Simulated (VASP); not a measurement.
# MoSe2 in VASP: notebook

Runs on MoSe2. Level: PBE+D3(BJ). Tasks: single point.

Program: VASP 6.6.1. These are calculated values, not measurements. Logs are shortened: lines on timing, memory, paths and dates and some standing lists are left out, and cuts for length are marked.

**1. The cell of the first run**

The cell holds a slab with vacuum, 3 atoms: a = 3.326 Å, b = 3.326 Å, c = 32.683 Å, α = 90.00°, β = 90.00°, γ = 120.00°.

**2. Single point, PBE+D3(BJ)**

Input file INCAR:

```
SYSTEM = MoSe2
  PREC = Accurate
  ENCUT = 400
  EDIFF = 1E-6
  ISMEAR = 0
  SIGMA = 0.02
  LREAL = .False.
  LASPH = .True.
  NELM = 120
  ALGO = Normal
  ISIF = 2
  LWAVE = .False.
  LCHARG = .True.
  LDIPOL = .True.
  IDIPOL = 3
  DIPOL = 0.5 0.5 0.500
  GGA = PE
  IVDW = 12
  LELF = .True.
  LVHAR = .True.
  LVACPOTAV = .True.
  NBANDS = 20
  GGA_COMPAT = .False.
  NELMDL = -8
```

Input file KPOINTS:

```
regular mesh
0
Gamma
  9 9 1
  0 0 0
```

Input file POSCAR:

```
MoSe2
1.0
    3.3260000000      0.0000000000      0.0000000000
   -1.6630000000      2.8804004930      0.0000000000
    0.0000000000      0.0000000000     32.6832869434
Se Mo
2 1
Direct
    0.3333333333      0.6666666667      0.4514010548
    0.3333333333      0.6666666667      0.5485761035
    0.0000000000      0.0000000000      0.4999876968
```

Potentials or basis: VASP PAW PBE potentials, release 64 (Se, Mo_sv).

The run is started by

```bash
> cat potpaw_PBE.64/Se/POTCAR potpaw_PBE.64/Mo_sv/POTCAR > POTCAR
> mpirun -np 1 vasp_std > vasp.out
```

OUTCAR:

```text
SYSTEM = MoSe2
   PREC = Accurate
   ENCUT = 400
   EDIFF = 1E-6
   ISMEAR = 0
   LREAL = .False.
   LASPH = .True.
   NELM = 120
   ISIF = 2
   GGA = PE
   IVDW = 12
   NELMDL = -8
 IVDW          = 12

 ion  position               nearest neighbor table
   1  0.333  0.667  0.451-   3 2.49   3 2.49   3 2.49
   2  0.333  0.667  0.549-   3 2.49   3 2.49   3 2.49
   3  0.000  0.000  0.500-   1 2.49   1 2.49   1 2.49   2 2.49   2 2.49   2 2.49

  LATTYP: Found a hexagonal cell.
 ALAT       =     3.3260000000
 C/A-ratio  =     9.8266046132

  Lattice vectors:

 A1 = (   3.3260000000,   0.0000000000,   0.0000000000)
 A2 = (  -1.6630000000,   2.8804004930,   0.0000000000)
 A3 = (   0.0000000000,   0.0000000000,  32.6832869434)

Analysis of symmetry for initial positions (statically):
=====================================================================
 Subroutine PRICEL returns:
 Original cell was already a primitive cell.

 Routine SETGRP: Setting up the symmetry group for a
 hexagonal supercell.

 Subroutine GETGRP returns: Found 12 space group operations
 (whereof  6 operations were pure point group operations)
 out of a pool of 24 trial point group operations.

The static configuration has the point symmetry C_3v.
 The point group associated with its full space group is D_3h.

Analysis of symmetry for dynamics (positions and initial velocities):
=====================================================================
 Subroutine PRICEL returns:
 Original cell was already a primitive cell.

 Routine SETGRP: Setting up the symmetry group for a
 hexagonal supercell.

 Subroutine GETGRP returns: Found 12 space group operations
 (whereof  6 operations were pure point group operations)
 out of a pool of 24 trial point group operations.

The dynamic configuration has the point symmetry C_3v.
 The point group associated with its full space group is D_3h.

 Subroutine INISYM returns: Found 12 space group operations
 (whereof  6 operations are pure point group operations),
 and found     1 'primitive' translations

----------------------------------------------------------------------------------------

                                     Primitive cell

  volume of cell :     313.1128

  direct lattice vectors                    reciprocal lattice vectors
     3.326000000  0.000000000  0.000000000     0.300661455  0.173586972  0.000000000
    -1.663000000  2.880400493  0.000000000     0.000000000  0.347173944  0.000000000
     0.000000000  0.000000000 32.683286943     0.000000000  0.000000000  0.030596678

  length of vectors
     3.326000000  3.326000000 32.683286943     0.347173944  0.347173944  0.030596678

  position of ions in fractional coordinates (direct lattice)
     0.333333333  0.666666667  0.451401055
     0.333333333  0.666666667  0.548576103
     0.000000000  0.000000000  0.499987697

  ion indices of the primitive-cell ions
   primitive index   ion index
                 1           1
                 2           2
                 3           3

----------------------------------------------------------------------------------------

 KPOINTS: regular mesh

Automatic generation of k-mesh.
 Grid dimensions read from file:
 generate k-points for:    9    9    1

 Generating k-lattice:

  Cartesian coordinates                     Fractional coordinates (reciprocal lattice)
     0.033406828  0.019287441  0.000000000     0.111111111  0.000000000  0.000000000
     0.000000000  0.038574883  0.000000000     0.000000000  0.111111111  0.000000000
     0.000000000  0.000000000  0.030596678     0.000000000  0.000000000  1.000000000

  Length of vectors
     0.038574883  0.038574883  0.030596678

  Shift w.r.t. Gamma in fractional coordinates (k-lattice)
     0.000000000  0.000000000  0.000000000

 Subroutine IBZKPT returns following result:
 ===========================================

 Found     12 irreducible k-points:

 Following reciprocal coordinates:
            Coordinates               Weight
  0.000000  0.000000  0.000000      1.000000
  0.111111 -0.000000  0.000000      6.000000
  0.222222 -0.000000  0.000000      6.000000
  0.333333 -0.000000  0.000000      6.000000
  0.444444 -0.000000  0.000000      6.000000
  0.111111  0.111111  0.000000      6.000000
  0.222222  0.111111  0.000000     12.000000
  0.333333  0.111111  0.000000     12.000000
  0.444444  0.111111  0.000000      6.000000
  0.222222  0.222222  0.000000      6.000000
  0.333333  0.222222  0.000000     12.000000
  0.333333  0.333333  0.000000      2.000000
   k-points           NKPTS =     12   k-points in BZ     NKDIM =     12   number of bands    NBANDS=     20
   number of dos      NEDOS =    301   number of ions     NIONS =      3
   total plane-waves  NPLWV = 124416
   dimension x,y,z NGX =    24 NGY =   24 NGZ =  216
   dimension x,y,z NGXF=    48 NGYF=   48 NGZF=  432
   ions per type =               2   1
   NGX,Y,Z   is equivalent  to a cutoff of  12.00, 12.00, 10.99 a.u.
   NGXF,Y,Z  is equivalent  to a cutoff of  23.99, 23.99, 21.97 a.u.
 SYSTEM =  MoSe2
   PREC   = accura    normal or accurate (medium, high low for compatibility)
   ISTART =      0    job   : 0-new  1-cont  2-samecut
   ICHARG =      2    charge: 1-file 2-atom 10-const
   ISPIN  =      1    spin polarized calculation?
   LNONCOLLINEAR =      F non collinear calculations
   LSORBIT =      F    spin-orbit coupling
   LASPH  =      T    aspherical Exc in radial PAW
   ENCUT  =  400.0 eV  29.40 Ry    5.42 a.u.   5.42  5.42 53.30*2*pi/ulx,y,z
   NELM   =    120;   NELMIN=  2; NELMDL= -8     # of ELM steps
   EDIFF  = 0.1E-05   stopping-criterion for ELM
   LREAL  =      F    real-space projection
   EDIFFG = 0.1E-04   stopping-criterion for IOM
   NSW    =      0    number of steps for IOM
   IBRION =     -1    ionic relax: 0-MD 1-quasi-New 2-CG
   NFREE  =      0    steps in history (QN), initial steepest desc. (CG)
   ISIF   =      2    stress and relaxation
   ISYM   =      2    0-nonsym 1-usesym 2-fastsym
   POTIM  = 0.5000    time-step for ionic-motion
   TEBEG  =    0.0;   TEEND  =   0.0 temperature during run
   PSTRESS=    0.0 pullay stress
   NELECT =      26.0000    total number of electrons
   NUPDOWN=      -1.0000    fix difference up-down
   EMIN   =  10.00;   EMAX   =-10.00  energy-range for DOS
   EFERMI =   0.00;   METHOD = LEGACY
   ISMEAR =     0;   SIGMA  =   0.02  broadening in eV -4-tet -1-fermi 0-gaus
   EFERMI_NEDOS =   21; number of points for ismear=-14 and -15
   IALGO  =     38    algorithm
   IMIX   =      4    mixing-type and parameters
     AMIX     =   0.40;   BMIX     =  1.00
     AMIX_MAG =   1.60;   BMIX_MAG =  1.00
  volume/ion in A,a.u.               =     104.37       704.33
  Fermi-wavevector in a.u.,A,eV,Ry     =   0.714221  1.349681  6.940481  0.510111
  Thomas-Fermi vector in A             =   1.802063
   LORBIT       =      0    0 simple, 1 ext, 2 COOP (PROOUT), +10 PAW based schemes
   GGA     = PE    functional components
   LHFCALC =     F    Hartree Fock is set to
   AEXX    =    0.0000 exact exchange contribution
   IVDW    =    12    specifies the selected vdW correction
   LEPSILON=     F    determine dielectric tensor
   LRPA    =     F    only Hartree local field effects (RPA)
 non-spin polarized calculation
 Gauss-broadening in eV      SIGMA  =   0.02
  energy-cutoff  :      400.00
  volume of cell :      313.11
 maximum number of plane-waves:      5807
 NGX is ok and might be reduce to    24
   NGX = 11   NGY = 11   NGZ =107

 dipolmoment           0.000000      0.000000      0.000000 electrons x Angstroem

 number of electron      26.0000001 magnetization

 dipolmoment           0.000000      0.000000     -0.000409 electrons x Angstroem

 Free energy of the ion-electron system (eV)
  ---------------------------------------------------
  ext. energy  EPLUGINS =         0.00000000
  ---------------------------------------------------
  free energy    TOTEN  =       -19.87409888 eV

  energy without entropy =      -19.87409888  energy(sigma->0) =      -19.87409888

 E-fermi :  -3.0912     XC(G=0):  -2.4030

 val. band max:       -3.1970813818   @ k =   0.0000   0.0000   0.0000
 cond. band min:      -1.9750051814   @ k =   0.3333   0.3333   0.0000
 fundamental gap:      1.2220762004
 Fermi energy:        -3.0912276580

 k-point     1 :       0.0000    0.0000    0.0000
  band No.  band energies     occupation
      1     -64.0056      2.00000
      2     -38.1652      2.00000
      3     -38.0357      2.00000
      4     -38.0357      2.00000
      5     -17.5710      2.00000
      6     -16.3165      2.00000
[... 12 lines left out ...]
     19       1.8586      0.00000
     20       2.2414      0.00000

 k-point     2 :       0.1111   -0.0000    0.0000
  band No.  band energies     occupation
      1     -64.0030      2.00000
      2     -38.1587      2.00000
      3     -38.0654      2.00000
      4     -38.0424      2.00000
      5     -17.4065      2.00000
      6     -16.2395      2.00000
[... 12 lines left out ...]
     19       2.0875      0.00000
     20       2.4842      0.00000

 k-point     3 :       0.2222   -0.0000    0.0000
  band No.  band energies     occupation
      1     -63.9965      2.00000
      2     -38.1424      2.00000
      3     -38.1401      2.00000
      4     -38.0593      2.00000
      5     -16.9580      2.00000
      6     -16.0307      2.00000
[... 12 lines left out ...]
     19       2.7338      0.00000
     20       3.1527      0.00000

 k-point     4 :       0.3333   -0.0000    0.0000
  band No.  band energies     occupation
      1     -63.9891      2.00000
      2     -38.2241      2.00000
      3     -38.1239      2.00000
      4     -38.0785      2.00000
      5     -16.3722      2.00000
      6     -15.7627      2.00000
[... 12 lines left out ...]
     19       3.6694      0.00000
     20       4.1884      0.00000

 k-point     5 :       0.4444   -0.0000    0.0000
  band No.  band energies     occupation
      1     -63.9843      2.00000
      2     -38.2781      2.00000
      3     -38.1118      2.00000
      4     -38.0910      2.00000
      5     -15.9238      2.00000
      6     -15.5647      2.00000
[... 12 lines left out ...]
     19       4.2373      0.00000
     20       4.3189      0.00000

 k-point     6 :       0.1111    0.1111    0.0000
  band No.  band energies     occupation
      1     -63.9985      2.00000
      2     -38.1474      2.00000
      3     -38.1150      2.00000
      4     -38.0568      2.00000
      5     -17.0993      2.00000
      6     -16.0961      2.00000
[... 12 lines left out ...]
     19       2.5274      0.00000
     20       2.9341      0.00000

 k-point     7 :       0.2222    0.1111    0.0000
  band No.  band energies     occupation
      1     -63.9916      2.00000
      2     -38.1883      2.00000
      3     -38.1299      2.00000
      4     -38.0810      2.00000
      5     -16.5769      2.00000
      6     -15.8532      2.00000
[... 12 lines left out ...]
     19       3.3469      0.00000
     20       3.8185      0.00000

 k-point     8 :       0.3333    0.1111    0.0000
  band No.  band energies     occupation
      1     -63.9854      2.00000
      2     -38.2516      2.00000
      3     -38.1146      2.00000
      4     -38.1025      2.00000
      5     -16.0433      2.00000
      6     -15.6096      2.00000
[... 12 lines left out ...]
     19       4.3405      0.00000
     20       4.3560      0.00000

 k-point     9 :       0.4444    0.1111    0.0000
  band No.  band energies     occupation
      1     -63.9830      2.00000
      2     -38.2763      2.00000
      3     -38.1110      2.00000
      4     -38.1085      2.00000
      5     -15.8048      2.00000
      6     -15.5034      2.00000
[... 12 lines left out ...]
     19       5.0031      0.00000
     20       5.1094      0.00000

 k-point    10 :       0.2222    0.2222    0.0000
  band No.  band energies     occupation
      1     -63.9859      2.00000
      2     -38.2292      2.00000
      3     -38.1192      2.00000
      4     -38.1157      2.00000
      5     -16.0934      2.00000
      6     -15.6252      2.00000
[... 12 lines left out ...]
     19       4.2679      0.00000
     20       4.6385      0.00000

 k-point    11 :       0.3333    0.2222    0.0000
  band No.  band energies     occupation
      1     -63.9822      2.00000
      2     -38.2492      2.00000
      3     -38.1506      2.00000
      4     -38.1064      2.00000
      5     -15.7395      2.00000
      6     -15.4568      2.00000
[... 12 lines left out ...]
     19       4.7574      0.00000
     20       5.2445      0.00000

 k-point    12 :       0.3333    0.3333    0.0000
  band No.  band energies     occupation
      1     -63.9809      2.00000
      2     -38.2277      2.00000
      3     -38.1901      2.00000
      4     -38.1032      2.00000
      5     -15.6164      2.00000
      6     -15.3907      2.00000
[... 12 lines left out ...]
     19       3.8943      0.00000
     20       5.8370      0.00000

------------------------ aborting loop because EDIFF is reached ----------------------------------------

 vacuum level on the upper side and lower side of the slab       (xc-potential included)        -0.119        -0.115

 Edisp (eV)   -1.03370

 E8    (eV) :    -0.4760

  FORCE on cell =-STRESS in cart. coord.  units (eV):
  Direction    XX          YY          ZZ          XY          YZ          ZX
  --------------------------------------------------------------------------------------
  -------------------------------------------------------------------------------------
  Total       0.42113     0.42113     4.12088     0.00000     0.00000     0.00000
  in kB       2.15489     2.15489    21.08626     0.00000     0.00000     0.00000
  external pressure =        8.47 kB  Pullay stress =        0.00 kB

 VOLUME and BASIS-vectors are now :
 -----------------------------------------------------------------------------
  energy-cutoff  :      400.00
  volume of cell :      313.11
      direct lattice vectors                 reciprocal lattice vectors
     3.326000000  0.000000000  0.000000000     0.300661455  0.173586972  0.000000000
    -1.663000000  2.880400493  0.000000000     0.000000000  0.347173944  0.000000000
     0.000000000  0.000000000 32.683286943     0.000000000  0.000000000  0.030596678

 POSITION                                       TOTAL-FORCE (eV/Angst)
 -----------------------------------------------------------------------------------
     -0.00000      1.92027     14.75327        -0.000000     -0.000000     -1.336650
     -0.00000      1.92027     17.92927        -0.000000     -0.000000      1.336650
      0.00000      0.00000     16.34124         0.000000      0.000000      0.000000
 -----------------------------------------------------------------------------------
    total drift:                                0.000000     -0.000000     -0.046967

  FREE ENERGIE OF THE ION-ELECTRON SYSTEM (eV)
  ---------------------------------------------------
  free  energy   TOTEN  =       -20.9077966241 eV

  energy  without entropy=      -20.9077966241  energy(sigma->0) =      -20.90779662

 vacuum level on the upper side and lower side of the slab         2.213         2.221
```

It took 89 s on 1 thread of Intel Xeon Platinum 8259CL at 2.50GHz (Skylake/Cascade Lake), shared host; peak memory 0.36 GiB.

What came out:

```
Free energy                            : -20.9078 eV
Largest force                          : 1.337 eV/Å
Band gap on the k mesh                 : 1.22 eV (least direct gap 1.32 eV)
Dispersion energy per atom             : -0.345 eV
Ionisation potential of the upper face : 5.41 eV
```

Forces in eV/Å, atoms in the order of the input:
```
Se   0.000  0.000 -1.337
Se   0.000  0.000  1.337
Mo   0.000  0.000  0.000
```

Levels at points of the mesh, in eV from the valence-band top:
| k point | band 9 | band 10 | band 11 | band 12 | band 13 | band 14 | band 15 | band 16 | band 17 | band 18 |
| --- | --- | --- | --- | --- | --- | --- | --- | --- | --- | --- |
| (0.00, 0.00, 0.00) | -2.56 | -1.57 | -1.46 | -1.46 | 0.00 | 2.87 | 2.87 | 3.27 | 3.27 | 4.77 |

**3. Single point, PBE+D3(BJ)**

Input file INCAR:

```
PREC = Accurate ; ENCUT = 400
EDIFF = 1E-6 ; ISMEAR = 0
SIGMA = 0.02 ; LREAL = F
LASPH = T ; NELM = 120
ALGO = Normal ; ISIF = 2
LWAVE = F ; LCHARG = T
LDIPOL = T ; IDIPOL = 3
DIPOL = 0.5 0.5 0.500 ; GGA = PE
IVDW = 12 ; LELF = T
LVHAR = T ; LVACPOTAV = T
NBANDS = 20 ; GGA_COMPAT = F
NELMDL = -8
```

Input file KPOINTS:

```
regular mesh
0
Gamma
  9 9 1
```

Input file POSCAR:

```
MoSe2
1.0
    3.3260000000      0.0000000000      0.0000000000
   -1.6630000000      2.8804004930      0.0000000000
    0.0000000000      0.0000000000     32.6832869434
Se Mo
2 1
Direct
    0.3333333333      0.6666666667      0.4496264475
    0.3333333333      0.6666666667      0.5503507108
    0.0000000000      0.0000000000      0.4999876645
```

Potentials or basis: VASP PAW PBE potentials, release 64 (Se, Mo_sv).

The run is started by

```bash
> cat potpaw_PBE.64/Se/POTCAR potpaw_PBE.64/Mo_sv/POTCAR > POTCAR
> mpirun -np 1 vasp_std > vasp.out
```

It took 89 s on 1 thread of Intel Xeon Platinum 8259CL at 2.50GHz (Skylake/Cascade Lake), shared host; peak memory 0.36 GiB.

Results (log left out):

```yaml
Free_energy: -20.9992 eV
Largest_force: 0.268 eV/Å
Band_gap_on_the_k_mesh: 1.40 eV
Dispersion_energy_per_atom: -0.340 eV
Ionisation_potential_of_the_upper_face: 5.37 eV
```

Forces on the atoms (eV/Å):
```
Se   0.000  0.000 -0.268
Se   0.000  0.000  0.268
Mo   0.000  0.000  0.000
```

Levels at points of the mesh, in eV from the valence-band top:
| k point | band 9 | band 10 | band 11 | band 12 | band 13 | band 14 | band 15 | band 16 | band 17 | band 18 |
| --- | --- | --- | --- | --- | --- | --- | --- | --- | --- | --- |
| (0.00, 0.00, 0.00) | -2.22 | -1.71 | -1.22 | -1.22 | -0.15 | 2.85 | 2.85 | 3.13 | 3.13 | 4.71 |

[end of part 1 of 2]
